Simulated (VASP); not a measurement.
# WS2 in VASP: relaxation of cell and atoms with PBE

Aim: the relaxation of cell and atoms of WS2 with PBE.

Program: VASP 6.6.1. These are calculated values, not measurements. Logs are shortened: lines on timing, memory, paths and dates and some standing lists are left out, and cuts for length are marked.

**1. The cell of the first run**

The cell holds a slab with vacuum, 3 atoms: a = 3.184 Å, b = 3.184 Å, c = 16.951 Å, α = 90.00°, β = 90.00°, γ = 120.00°.

**2. Relaxation of cell and atoms, PBE**

The input, INCAR:

```
ALGO = Normal ; EDIFF = 1E-7
EDIFFG = -0.01 ; ENCUT = 600
GGA = PE ; IBRION = 2
ISIF = 3 ; ISMEAR = -1
LASPH = T ; LCHARG = F
LREAL = F ; LWAVE = F
NELM = 80 ; NSW = 60
PREC = Accurate ; SIGMA = 0.05
```

The input, KPOINTS:

```
k-points
0
Gamma
  10 10 2
```

The input, POSCAR:

```
WS2
1.0
    3.1835163552      0.0000000000      0.0000000000
   -1.5917581776      2.7570060369      0.0000000000
    0.0000000000      0.0000000000     16.9505778900
W S
1 2
Direct
    0.0000000000      0.0000000000      0.0000000000
    0.3333333333      0.6666666667      0.0920005100
    0.3333333333      0.6666666667      0.9079994900
```

Potentials or basis: VASP PAW PBE potentials, release 64 (W_sv, S).

Started as:

```bash
> cat potpaw_PBE.64/W_sv/POTCAR potpaw_PBE.64/S/POTCAR > POTCAR
> mpirun -np 1 vasp_std > vasp.out
```

OUTCAR:

```text
EDIFF = 1E-7
   EDIFFG = -0.01
   ENCUT = 600
   GGA = PE
   IBRION = 2
   ISIF = 3
   ISMEAR = -1
   LASPH = T
   LREAL = F
   NELM = 80
   NSW = 60
   PREC = Accurate

 ion  position               nearest neighbor table
   1  0.000  0.000  0.000-   2 2.41   3 2.41   2 2.41   3 2.41   2 2.41   3 2.41
   2  0.333  0.667  0.092-   1 2.41   1 2.41   1 2.41
   3  0.333  0.667  0.908-   1 2.41   1 2.41   1 2.41

  LATTYP: Found a hexagonal cell.
 ALAT       =     3.1835163552
 C/A-ratio  =     5.3244827413

  Lattice vectors:

 A1 = (   3.1835163552,   0.0000000000,   0.0000000000)
 A2 = (  -1.5917581776,   2.7570060369,   0.0000000000)
 A3 = (   0.0000000000,   0.0000000000,  16.9505778900)

Analysis of symmetry for initial positions (statically):
=====================================================================
 Subroutine PRICEL returns:
 Original cell was already a primitive cell.

 Routine SETGRP: Setting up the symmetry group for a
 hexagonal supercell.

 Subroutine GETGRP returns: Found 12 space group operations
 (whereof 12 operations were pure point group operations)
 out of a pool of 24 trial point group operations.

The static configuration has the point symmetry D_3h.

Analysis of symmetry for dynamics (positions and initial velocities):
=====================================================================
 Subroutine PRICEL returns:
 Original cell was already a primitive cell.

 Routine SETGRP: Setting up the symmetry group for a
 hexagonal supercell.

 Subroutine GETGRP returns: Found 12 space group operations
 (whereof 12 operations were pure point group operations)
 out of a pool of 24 trial point group operations.

The dynamic configuration has the point symmetry D_3h.

 Subroutine INISYM returns: Found 12 space group operations
 (whereof 12 operations are pure point group operations),
 and found     1 'primitive' translations

----------------------------------------------------------------------------------------

                                     Primitive cell

  volume of cell :     148.7748

  direct lattice vectors                    reciprocal lattice vectors
     3.183516355  0.000000000  0.000000000     0.314118066  0.181356150  0.000000000
    -1.591758178  2.757006037  0.000000000     0.000000000  0.362712300  0.000000000
     0.000000000  0.000000000 16.950577890     0.000000000  0.000000000  0.058995039

  length of vectors
     3.183516355  3.183516355 16.950577890     0.362712300  0.362712300  0.058995039

  position of ions in fractional coordinates (direct lattice)
     0.000000000  0.000000000  0.000000000
     0.333333333  0.666666667  0.092000510
     0.333333333  0.666666667  0.907999490

  ion indices of the primitive-cell ions
   primitive index   ion index
                 1           1
                 2           2
                 3           3

----------------------------------------------------------------------------------------

 KPOINTS: k-points

Automatic generation of k-mesh.
 Grid dimensions read from file:
 generate k-points for:   10   10    2

 Generating k-lattice:

  Cartesian coordinates                     Fractional coordinates (reciprocal lattice)
     0.031411807  0.018135615  0.000000000     0.100000000 -0.000000000  0.000000000
     0.000000000  0.036271230  0.000000000     0.000000000  0.100000000  0.000000000
     0.000000000  0.000000000  0.029497519     0.000000000  0.000000000  0.500000000

  Length of vectors
     0.036271230  0.036271230  0.029497519

  Shift w.r.t. Gamma in fractional coordinates (k-lattice)
     0.000000000  0.000000000  0.000000000

 Subroutine IBZKPT returns following result:
 ===========================================

 Found     28 irreducible k-points:

 Following reciprocal coordinates:
            Coordinates               Weight
  0.000000  0.000000  0.000000      1.000000
  0.100000  0.000000  0.000000      6.000000
  0.200000  0.000000  0.000000      6.000000
  0.300000  0.000000  0.000000      6.000000
  0.400000 -0.000000  0.000000      6.000000
  0.500000  0.000000  0.000000      3.000000
[... 16 lines left out ...]
  0.300000  0.100000  0.500000     12.000000
  0.400000  0.100000  0.500000     12.000000
 [... further k-points ...]
   k-points           NKPTS =     28   k-points in BZ     NKDIM =     28   number of bands    NBANDS=     17
   number of dos      NEDOS =    301   number of ions     NIONS =      3
   total plane-waves  NPLWV = 109760
   dimension x,y,z NGX =    28 NGY =   28 NGZ =  140
   dimension x,y,z NGXF=    56 NGYF=   56 NGZF=  280
   ions per type =               1   2
   NGX,Y,Z   is equivalent  to a cutoff of  14.62, 14.62, 13.73 a.u.
   NGXF,Y,Z  is equivalent  to a cutoff of  29.24, 29.24, 27.46 a.u.
 SYSTEM =  unknown system
   PREC   = accura    normal or accurate (medium, high low for compatibility)
   ISTART =      0    job   : 0-new  1-cont  2-samecut
   ICHARG =      2    charge: 1-file 2-atom 10-const
   ISPIN  =      1    spin polarized calculation?
   LNONCOLLINEAR =      F non collinear calculations
   LSORBIT =      F    spin-orbit coupling
   LASPH  =      T    aspherical Exc in radial PAW
   ENCUT  =  600.0 eV  44.10 Ry    6.64 a.u.   6.36  6.36 33.85*2*pi/ulx,y,z
   NELM   =     80;   NELMIN=  2; NELMDL= -5     # of ELM steps
   EDIFF  = 0.1E-06   stopping-criterion for ELM
   LREAL  =      F    real-space projection
   EDIFFG = -.1E-01   stopping-criterion for IOM
   NSW    =     60    number of steps for IOM
   IBRION =      2    ionic relax: 0-MD 1-quasi-New 2-CG
   NFREE  =      1    steps in history (QN), initial steepest desc. (CG)
   ISIF   =      3    stress and relaxation
   ISYM   =      2    0-nonsym 1-usesym 2-fastsym
   POTIM  = 0.5000    time-step for ionic-motion
   TEBEG  =    0.0;   TEEND  =   0.0 temperature during run
   PSTRESS=    0.0 pullay stress
   NELECT =      26.0000    total number of electrons
   NUPDOWN=      -1.0000    fix difference up-down
   EMIN   =  10.00;   EMAX   =-10.00  energy-range for DOS
   EFERMI =   0.00;   METHOD = LEGACY
   ISMEAR =    -1;   SIGMA  =   0.05  broadening in eV -4-tet -1-fermi 0-gaus
   EFERMI_NEDOS =   21; number of points for ismear=-14 and -15
   IALGO  =     38    algorithm
   IMIX   =      4    mixing-type and parameters
     AMIX     =   0.40;   BMIX     =  1.00
     AMIX_MAG =   1.60;   BMIX_MAG =  1.00
  volume/ion in A,a.u.               =      49.59       334.66
  Fermi-wavevector in a.u.,A,eV,Ry     =   0.915285  1.729637 11.398226  0.837746
  Thomas-Fermi vector in A             =   2.040009
   LORBIT       =      0    0 simple, 1 ext, 2 COOP (PROOUT), +10 PAW based schemes
   GGA     = PE    functional components
   LHFCALC =     F    Hartree Fock is set to
   AEXX    =    0.0000 exact exchange contribution
   IVDW    =     0    specifies the selected vdW correction
   LEPSILON=     F    determine dielectric tensor
   LRPA    =     F    only Hartree local field effects (RPA)
 conjugate gradient relaxation of ions
 non-spin polarized calculation
  energy-cutoff  :      600.00
  volume of cell :      148.77
 maximum number of plane-waves:      5005
 NGX is ok and might be reduce to    28
   NGX = 13   NGY = 13   NGZ = 67

--------------------------------------- Ionic step        1  -------------------------------------------

 number of electron      25.9999999 magnetization

 Free energy of the ion-electron system (eV)
  ---------------------------------------------------
  ext. energy  EPLUGINS =         0.00000000
  ---------------------------------------------------
  free energy    TOTEN  =       -23.67211525 eV

  energy without entropy =      -23.67211525  energy(sigma->0) =      -23.67211525

------------------------ aborting loop because EDIFF is reached ----------------------------------------

  FORCE on cell =-STRESS in cart. coord.  units (eV):
  Direction    XX          YY          ZZ          XY          YZ          ZX
  --------------------------------------------------------------------------------------
  -------------------------------------------------------------------------------------
  Total        0.4171368      0.4171368      0.8068999     -0.0000000      0.0000000     -0.0000000
  in kB        4.4922072      4.4922072      8.6896227     -0.0000000      0.0000000     -0.0000000
  external PRESSURE =       5.8913457 kB  Pullay stress =       0.0000000 kB
[... 133 lines left out ...]
  energy  without entropy=      -23.6755648336  energy(sigma->0) =      -23.67556483

--------------------------------------- Ionic step        5  -------------------------------------------

 number of electron      26.0000000 magnetization

 Free energy of the ion-electron system (eV)
  ---------------------------------------------------
  ext. energy  EPLUGINS =         0.00000000
  ---------------------------------------------------
  free energy    TOTEN  =       -23.67563309 eV

  energy without entropy =      -23.67563308  energy(sigma->0) =      -23.67563309

 E-fermi :  -0.2651     XC(G=0):  -4.5292

 val. band max:       -1.2782913329   @ k =   0.0000   0.0000   0.5000
 cond. band min:       0.7753920555   @ k =   0.3000   0.3000   0.0000
 fundamental gap:      2.0536833884
 Fermi energy:        -0.2650698737

 k-point     1 :       0.0000    0.0000    0.0000
  band No.  band energies     occupation
      1     -75.2752      2.00000
      2     -39.5033      2.00000
      3     -39.3593      2.00000
      4     -39.3593      2.00000
      5     -15.9510      2.00000
      6     -14.3363      2.00000
[... 9 lines left out ...]
     16       1.7865      0.00000
     17       1.7865      0.00000
[... 443 lines left out ...]
      1     -75.2589      2.00000
      2     -39.6667      2.00000
      3     -39.4535      2.00000
      4     -39.4436      2.00000
      5     -13.8630      2.00000
      6     -13.5854      2.00000
[... 9 lines left out ...]
     16       2.8318      0.00000
     17       3.2576      0.00000

 [... further k-points ...]
[... 5 lines left out ...]
  --------------------------------------------------------------------------------------
  -------------------------------------------------------------------------------------
  Total        0.0074234      0.0074234      0.0051531      0.0000000      0.0000000      0.0000000
  in kB        0.0793934      0.0793934      0.0551133      0.0000000      0.0000000      0.0000000
  external PRESSURE =       0.0713001 kB  Pullay stress =       0.0000000 kB
[... 18 lines left out ...]
  FREE ENERGIE OF THE ION-ELECTRON SYSTEM (eV)
  ---------------------------------------------------
  free  energy   TOTEN  =       -23.6756330852 eV

  energy  without entropy=      -23.6756330850  energy(sigma->0) =      -23.67563309

 reached required accuracy - stopping structural energy minimisation
```

Run time: 7 min. Hardware: 1 thread of AMD EPYC 7R13 (Zen 3), shared host; peak memory 0.35 GiB.

What came out:

```
Free energy                            : -23.6756 eV
Relaxed cell                           : a = 3.187 Å, b = 3.187 Å, c = 17.026 Å, α = 90.00°, β = 90.00°, γ = 120.00°
Space group after relaxing (to 0.05 Å) : P-6m2 (No. 187)
Energy gained by relaxing              : 1.2 meV/atom
Ionic steps                            : 5
Largest force after relaxing           : 0.005 eV/Å
Band gap on the k mesh                 : 2.05 eV, indirect (least direct gap 2.16 eV)
```

Forces in eV/Å, atoms in the order of the input:
```
W    0.000  0.000  0.000
S    0.000  0.000  0.005
S    0.000  0.000 -0.005
```

The path:
| step | energy change (eV) | largest force (eV/Å) | pressure (GPa) | volume (Å³) |
| --- | --- | --- | --- | --- |
| 1 | 0.0000 | 0.2617 | 0.59 | 148.77 |
| 2 | 0.0136 | 0.5114 | -1.33 | 152.73 |
| 3 | -0.0034 | 0.0127 | -0.04 | 149.98 |
| 4 | -0.0034 | 0.0176 | -0.02 | 149.96 |
| 5 | -0.0035 | 0.0048 | 0.01 | 149.80 |

Final structure:
```
W S
1.0
     3.18741    0.00000    0.00000
    -1.59370    2.76038    0.00000
     0.00000    0.00000   17.02630
W S
1 2
Direct
  0.00000 0.00000 0.00000
  0.33333 0.66667 0.09227
  0.33333 0.66667 0.90773
```

Levels at points of the mesh, in eV from the valence-band top:
| k point | band 10 | band 11 | band 12 | band 13 | band 14 | band 15 | band 16 | band 17 |
| --- | --- | --- | --- | --- | --- | --- | --- | --- |
| (0.00, 0.00, 0.00) | -2.06 | -1.57 | -1.57 | 0.00 | 2.92 | 2.92 | 3.06 | 3.06 |
| (0.50, 0.00, 0.00) | -3.35 | -2.09 | -1.23 | -0.88 | 2.88 | 3.33 | 4.09 | 4.74 |
| (0.00, 0.00, 0.50) | -2.06 | -1.57 | -1.57 | 0.00 | 2.92 | 2.92 | 3.06 | 3.06 |
| (0.50, 0.00, 0.50) | -3.35 | -2.09 | -1.23 | -0.88 | 2.88 | 3.33 | 4.09 | 4.74 |

Caveat: spin-orbit coupling is left out, which moves the levels of the heavy elements.
